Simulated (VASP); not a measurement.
# W8C8F in VASP: single point with PBE

Aim: the single point of W8C8F with PBE.

Everything below comes from runs of VASP 6.6.1. Logs are shortened: lines on timing, memory, paths and dates and some standing lists are left out, and cuts for length are marked.

## 1. The cell of the first run

The cell holds a slab with vacuum, 17 atoms: a = 5.678 Å, b = 5.678 Å, c = 15.183 Å, α = 90.00°, β = 90.00°, γ = 120.00°.

## 2. Single point, PBE

The input, INCAR:

```
ALGO = Normal ; EDIFF = 1E-6
ENCUT = 520 ; GGA = PE
ISIF = 2 ; ISMEAR = 0
LASPH = True ; LCHARG = False
LREAL = Auto ; LWAVE = False
NBANDS = 90 ; NELM = 100
PREC = Accurate ; SIGMA = 0.1
```

The input, KPOINTS:

```
k-points
0
Gamma
  4 4 1
```

The input, POSCAR:

```
W8C8F
1.0
    5.6779000000      0.0000000000      0.0000000000
   -2.8389500000      4.9172060000      0.0000000000
    0.0000000000      0.0000000000     15.1826300000
W C F
8 8 1
Direct
    0.0000000000      0.0000000000      0.0658646756
   -0.0002457869      0.0014577384      0.2563078334
    0.0000000000      0.5000000000      0.0658646756
   -0.0002490126      0.4983413345      0.2563065819
    0.5000000000      0.0000000000      0.0658646756
    0.4997215634     -0.0001155128      0.2619247785
    0.5000000000      0.5000000000      0.0658646756
    0.5051734899      0.5026096120      0.2515064913
    0.3343561236      0.1650154580      0.1548430015
    0.3285206028      0.1867863579      0.3368427604
    0.3343543905      0.6693579647      0.1548418818
    0.3285189642      0.6417963779      0.3368392696
    0.8300805983      0.1650496237      0.1557568748
    0.8367680354      0.1684112888      0.3350089543
    0.8373625889      0.6686894956      0.1523992220
    0.8265007557      0.6632789027      0.3302655732
    0.3259615927      0.4130105592      0.4260147287
```

Potentials or basis: VASP PAW PBE potentials, release 64 (W_sv, C, F).

Run with:

```bash
$ cat potpaw_PBE.64/W_sv/POTCAR potpaw_PBE.64/C/POTCAR potpaw_PBE.64/F/POTCAR > POTCAR
$ mpirun -np 1 vasp_std > vasp.out
```

OUTCAR:

```text
EDIFF = 1E-6
   ENCUT = 520
   GGA = PE
   ISIF = 2
   ISMEAR = 0
   LASPH = True
   LREAL = Auto
   NELM = 100
   PREC = Accurate

 ion  position               nearest neighbor table
   1  0.000  0.000  0.066-  15 2.09   9 2.13  13 2.14   5 2.84   5 2.84   3 2.84   3 2.84   7 2.84
                             7 2.84   2 2.89
   2  1.000  0.001  0.256-  16 2.01  14 2.01  10 2.03  13 2.24   9 2.25  15 2.27   4 2.82   8 2.82
                             6 2.84   6 2.84   4 2.86   8 2.86   1 2.89
   3  0.000  0.500  0.066-  15 2.09  11 2.13  13 2.14   7 2.84   7 2.84   5 2.84   1 2.84   1 2.84
                             5 2.84   4 2.89
   4  1.000  0.498  0.256-  16 2.01  14 2.01  12 2.03  13 2.24  11 2.25  15 2.27   2 2.82   8 2.82
                             6 2.84   6 2.84   2 2.86   8 2.86   3 2.89
   5  0.500  0.000  0.066-  11 2.11   9 2.11  13 2.12   1 2.84   1 2.84   3 2.84   7 2.84   7 2.84
                             3 2.84   6 2.98
   6  0.500  1.000  0.262-  14 1.99  12 2.10  10 2.10  13 2.29   9 2.30  11 2.30   4 2.84   2 2.84
                             8 2.84   8 2.84   2 2.84   4 2.84   5 2.98
   7  0.500  0.500  0.066-  15 2.12   9 2.13  11 2.13   8 2.82   3 2.84   3 2.84   5 2.84   5 2.84
                             1 2.84   1 2.84
   8  0.505  0.503  0.252-  16 1.98  10 2.03  12 2.03  11 2.22   9 2.22  15 2.22   7 2.82   4 2.82
                             2 2.82   6 2.84   6 2.84   2 2.86   4 2.86
   9  0.334  0.165  0.155-   5 2.11   1 2.13   7 2.13   8 2.22   2 2.25   6 2.30
  10  0.329  0.187  0.337-  17 1.87   8 2.03   2 2.03   6 2.10
  11  0.334  0.669  0.155-   5 2.11   3 2.13   7 2.13   8 2.22   4 2.25   6 2.30
  12  0.329  0.642  0.337-  17 1.87   8 2.03   4 2.03   6 2.10
  13  0.830  0.165  0.156-   5 2.12   3 2.14   1 2.14   2 2.24   4 2.24   6 2.29
  14  0.837  0.168  0.335-   6 1.99   4 2.01   2 2.01
  15  0.837  0.669  0.152-   1 2.09   3 2.09   7 2.12   8 2.22   4 2.27   2 2.27
  16  0.827  0.663  0.330-   8 1.98   2 2.01   4 2.01
  17  0.326  0.413  0.426-  10 1.87  12 1.87

  LATTYP: Found a hexagonal cell.
 ALAT       =     5.6779000000
 C/A-ratio  =     2.6739868613

  Lattice vectors:

 A1 = (   5.6779000000,   0.0000000000,   0.0000000000)
 A2 = (  -2.8389500000,   4.9172060000,   0.0000000000)
 A3 = (   0.0000000000,   0.0000000000,  15.1826300000)

Analysis of symmetry for initial positions (statically):
=====================================================================
 Subroutine PRICEL returns:
 Original cell was already a primitive cell.

 Routine SETGRP: Setting up the symmetry group for a
 hexagonal supercell.

 Subroutine GETGRP returns: Found  1 space group operations
 (whereof  1 operations were pure point group operations)
 out of a pool of 24 trial point group operations.

The static configuration has the point symmetry C_1 .

Analysis of symmetry for dynamics (positions and initial velocities):
=====================================================================
 Subroutine PRICEL returns:
 Original cell was already a primitive cell.

 Routine SETGRP: Setting up the symmetry group for a
 hexagonal supercell.

 Subroutine GETGRP returns: Found  1 space group operations
 (whereof  1 operations were pure point group operations)
 out of a pool of 24 trial point group operations.

The dynamic configuration has the point symmetry C_1 .

 Subroutine INISYM returns: Found  1 space group operations
 (whereof  1 operations are pure point group operations),
 and found     1 'primitive' translations

----------------------------------------------------------------------------------------

                                     Primitive cell

  volume of cell :     423.8900

  direct lattice vectors                    reciprocal lattice vectors
     5.677900000  0.000000000  0.000000000     0.176121453  0.101683761  0.000000000
    -2.838950000  4.917206000  0.000000000     0.000000000  0.203367522  0.000000000
     0.000000000  0.000000000 15.182630000     0.000000000  0.000000000  0.065864741

  length of vectors
     5.677900000  5.677900312 15.182630000     0.203367533  0.203367522  0.065864741

  position of ions in fractional coordinates (direct lattice)
     0.000000000  0.000000000  0.065864676
     0.999754213  0.001457738  0.256307833
     0.000000000  0.500000000  0.065864676
     0.999750987  0.498341334  0.256306582
     0.500000000  0.000000000  0.065864676
     0.499721563  0.999884487  0.261924779
[... 9 lines left out ...]
     0.826500756  0.663278903  0.330265573
     0.325961593  0.413010559  0.426014729

  ion indices of the primitive-cell ions
   primitive index   ion index
                 1           1
                 2           2
                 3           3
                 4           4
                 5           5
                 6           6
[... 9 lines left out ...]
                16          16
                17          17

----------------------------------------------------------------------------------------

 KPOINTS: k-points

Automatic generation of k-mesh.
 Grid dimensions read from file:
 generate k-points for:    4    4    1

 Generating k-lattice:

  Cartesian coordinates                     Fractional coordinates (reciprocal lattice)
     0.044030363  0.025420940  0.000000000     0.250000000  0.000000000  0.000000000
     0.000000000  0.050841881  0.000000000     0.000000000  0.250000000  0.000000000
     0.000000000  0.000000000  0.065864741     0.000000000  0.000000000  1.000000000

  Length of vectors
     0.050841883  0.050841881  0.065864741

  Shift w.r.t. Gamma in fractional coordinates (k-lattice)
     0.000000000  0.000000000  0.000000000

 Subroutine IBZKPT returns following result:
 ===========================================

 Found     10 irreducible k-points:

 Following reciprocal coordinates:
            Coordinates               Weight
  0.000000  0.000000  0.000000      1.000000
  0.250000  0.000000  0.000000      2.000000
  0.000000  0.250000  0.000000      2.000000
 -0.250000  0.250000  0.000000      2.000000
  0.500000  0.000000  0.000000      1.000000
  0.000000  0.500000  0.000000      1.000000
  0.500000  0.500000  0.000000      1.000000
  0.250000  0.250000  0.000000      2.000000
 -0.250000  0.500000  0.000000      2.000000
  0.500000  0.250000  0.000000      2.000000
   k-points           NKPTS =     10   k-points in BZ     NKDIM =     10   number of bands    NBANDS=     90
   number of dos      NEDOS =    301   number of ions     NIONS =     17
   total plane-waves  NPLWV = 211680
   dimension x,y,z NGX =    42 NGY =   42 NGZ =  120
   dimension x,y,z NGXF=    84 NGYF=   84 NGZF=  240
   ions per type =               8   8   1
   NGX,Y,Z   is equivalent  to a cutoff of  12.30, 12.30, 13.14 a.u.
   NGXF,Y,Z  is equivalent  to a cutoff of  24.59, 24.59, 26.28 a.u.
 SYSTEM =  unknown system
   PREC   = accura    normal or accurate (medium, high low for compatibility)
   ISTART =      0    job   : 0-new  1-cont  2-samecut
   ICHARG =      2    charge: 1-file 2-atom 10-const
   ISPIN  =      1    spin polarized calculation?
   LNONCOLLINEAR =      F non collinear calculations
   LSORBIT =      F    spin-orbit coupling
   LASPH  =      T    aspherical Exc in radial PAW
   ENCUT  =  520.0 eV  38.22 Ry    6.18 a.u.  10.56 10.56 28.23*2*pi/ulx,y,z
   NELM   =    100;   NELMIN=  2; NELMDL= -5     # of ELM steps
   EDIFF  = 0.1E-05   stopping-criterion for ELM
   LREAL  =      T    real-space projection
   EDIFFG = 0.1E-04   stopping-criterion for IOM
   NSW    =      0    number of steps for IOM
   IBRION =     -1    ionic relax: 0-MD 1-quasi-New 2-CG
   NFREE  =      0    steps in history (QN), initial steepest desc. (CG)
   ISIF   =      2    stress and relaxation
   ISYM   =      2    0-nonsym 1-usesym 2-fastsym
   POTIM  = 0.5000    time-step for ionic-motion
   TEBEG  =    0.0;   TEEND  =   0.0 temperature during run
   PSTRESS=    0.0 pullay stress
   NELECT =     151.0000    total number of electrons
   NUPDOWN=      -1.0000    fix difference up-down
   EMIN   =  10.00;   EMAX   =-10.00  energy-range for DOS
   EFERMI =   0.00;   METHOD = LEGACY
   ISMEAR =     0;   SIGMA  =   0.10  broadening in eV -4-tet -1-fermi 0-gaus
   EFERMI_NEDOS =   21; number of points for ismear=-14 and -15
   IALGO  =     38    algorithm
   IMIX   =      4    mixing-type and parameters
     AMIX     =   0.40;   BMIX     =  1.00
     AMIX_MAG =   1.60;   BMIX_MAG =  1.00
  volume/ion in A,a.u.               =      24.93       168.27
  Fermi-wavevector in a.u.,A,eV,Ry     =   1.160511  2.193049 18.324147  1.346787
  Thomas-Fermi vector in A             =   2.297093
   LORBIT       =      0    0 simple, 1 ext, 2 COOP (PROOUT), +10 PAW based schemes
   GGA     = PE    functional components
   LHFCALC =     F    Hartree Fock is set to
   AEXX    =    0.0000 exact exchange contribution
   IVDW    =     0    specifies the selected vdW correction
   LEPSILON=     F    determine dielectric tensor
   LRPA    =     F    only Hartree local field effects (RPA)
 non-spin polarized calculation
 Gauss-broadening in eV      SIGMA  =   0.10
  energy-cutoff  :      520.00
  volume of cell :      423.89
 maximum number of plane-waves:     11469
   NGX = 21   NGY = 21   NGZ = 57

 number of electron     151.0000015 magnetization

 Free energy of the ion-electron system (eV)
  ---------------------------------------------------
  ext. energy  EPLUGINS =         0.00000000
  ---------------------------------------------------
  free energy    TOTEN  =      -164.30326322 eV

  energy without entropy =     -164.25426654  energy(sigma->0) =     -164.27876488

 E-fermi :   0.9134     XC(G=0):  -6.8337

 val. band max:        0.9118401117   @ k =   0.0000   0.2500   0.0000
 cond. band min:       0.9172933635   @ k =   0.2500   0.0000   0.0000
 fundamental gap:      0.0054532517
 Fermi energy:         0.9133696705

 k-point     1 :       0.0000    0.0000    0.0000
  band No.  band energies     occupation
      1     -72.9107      2.00000
      2     -72.8664      2.00000
      3     -72.8015      2.00000
      4     -72.7834      2.00000
      5     -72.7727      2.00000
      6     -72.7203      2.00000
[... 889 lines left out ...]
     86       3.5320      0.00000
     87       3.6232      0.00000
 [bands above 87 left out]

------------------------ aborting loop because EDIFF is reached ----------------------------------------

  FORCE on cell =-STRESS in cart. coord.  units (eV):
  Direction    XX          YY          ZZ          XY          YZ          ZX
  --------------------------------------------------------------------------------------
  -------------------------------------------------------------------------------------
  Total       24.4606562     22.6186272      0.9672206      1.5960171     -0.1077759     -0.1694840
  in kB       92.4539638     85.4916450      3.6558046      6.0324672     -0.4073607     -0.6405989
  external PRESSURE =      60.5338045 kB  Pullay stress =       0.0000000 kB

 VOLUME and BASIS-vectors are now :
 -----------------------------------------------------------------------------
  energy-cutoff  :      520.00
  volume of cell :      423.89
      direct lattice vectors                 reciprocal lattice vectors
     5.677900000  0.000000000  0.000000000     0.176121453  0.101683761  0.000000000
    -2.838950000  4.917206000  0.000000000     0.000000000  0.203367522  0.000000000
     0.000000000  0.000000000 15.182630000     0.000000000  0.000000000  0.065864741

 POSITION                                       TOTAL-FORCE (eV/Angst)
 -----------------------------------------------------------------------------------
      0.00000      0.00000      1.00000        -0.020510      0.164813     -0.071688
      5.67237      0.00717      3.89143         0.004604      0.001391     -0.034250
     -1.41948      2.45860      1.00000         0.131737     -0.099149     -0.071851
      4.26172      2.45045      3.89141         0.003967      0.002992     -0.034410
      2.83895      0.00000      1.00000        -0.004011     -0.001505      0.337168
     -0.00125      4.91664      3.97671        -0.019548     -0.011660     -0.015169
[... 9 lines left out ...]
      2.80977      3.26148      5.01430        -0.014652     -0.008338      0.105530
      0.67826      2.03086      6.46802        -0.006947     -0.004116      0.033214
 -----------------------------------------------------------------------------------
    total drift:                               -0.012766     -0.008436     -0.014062

  FREE ENERGIE OF THE ION-ELECTRON SYSTEM (eV)
  ---------------------------------------------------
  free  energy   TOTEN  =      -164.3032632244 eV

  energy  without entropy=     -164.2542665378  energy(sigma->0) =     -164.27876488
```

Wall time 9.9 min (1 thread of AMD EPYC 9R45 (Zen 5), shared host); peak memory 0.58 GiB.

What came out:

```yaml
Free_energy: -164.3033 eV
Largest_force: 0.437 eV/Å
Band_gap_on_the_k_mesh: zero (an odd number of electrons rules out a gap without spin polarisation)
```

Forces in eV/Å, atoms in the order of the input:
```
W   -0.021  0.165 -0.072
W    0.005  0.001 -0.034
W    0.132 -0.099 -0.072
W    0.004  0.003 -0.034
W   -0.004 -0.002  0.337
W   -0.020 -0.012 -0.015
W   -0.053 -0.030 -0.432
W   -0.011 -0.006 -0.045
C    0.002 -0.005  0.001
C    0.000 -0.014  0.068
C   -0.004  0.004  0.001
C   -0.012  0.006  0.069
C   -0.002 -0.001  0.003
C    0.001  0.000  0.090
C    0.005  0.002 -0.003
C   -0.015 -0.008  0.106
F   -0.007 -0.004  0.033
```

Caveat: there is no dipole correction, which matters where the two faces differ; spin-orbit coupling is left out, which moves the levels of the heavy elements; an odd number of electrons without spin polarisation forces a metal; a magnetic or distorted state may lie lower.
